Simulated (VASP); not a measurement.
Runs of VASP 6.6.1 on ZnSe. The structure is that of space group F-43m (No. 216), or close to it. The cells are those of the table. 

```tsv
task	level	cell	k mesh	cutoff (eV)	smearing	gap on the mesh (eV)	pressure (GPa)
single point	PBE	a = 4.053 Å, angles 60.0°, 2 atoms	8 × 8 × 8	550	methfessel-paxton 0.01 eV	(a)	0.2
relaxation of cell and atoms	PBE	relaxed from a = 4.008 Å, angles 60.0°, 2 atoms	8 × 8 × 8	550	methfessel-paxton 0.01 eV	(b)	0.0
single point	r2SCAN	a = 4.053 Å, angles 60.0°, 2 atoms	10 × 10 × 10	610	gaussian 0.005 eV	1.72	-2.0
single point	r2SCAN	a = 4.053 Å, angles 60.0°, 2 atoms	8 × 8 × 8	610	gaussian 0.005 eV	1.72	-2.0
single point	PBE	a = 4.184 Å, angles 60.0°, 2 atoms	8 × 8 × 8, shifted	550	methfessel-paxton 0.025 eV	1.27	-4.2
```

Alike in all rows: potentials or basis VASP PAW PBE potentials, release 64 (Zn, Se); no spin polarisation.

Q: Fill in the values left out.

A: (a) 1.16; (b) 1.14.

Caveats: the PAW data sets were made with another functional, which shifts forces and pressure a little (at least some runs); the cell stands under tension (at least some runs); a shifted mesh leaves out Γ, where band edges can lie (at least some runs).

A k mesh can miss the band edges, and the runs leave out spin-orbit coupling on Se.

Wall time of the runs with 2 atoms in the input: PBE cell relaxation, 26 s; r2SCAN single point (2 runs), 82 s to 2.1 min each; PBE single point (2 runs), 15 s to 5.9 min each. They ran on one MPI rank of AMD EPYC 9R45 (Zen 5). Launch command: `mpirun -np 1 vasp_std > vasp.out`. Each time covers all that its run computed. The hosts were shared with other jobs, which can slow a run.
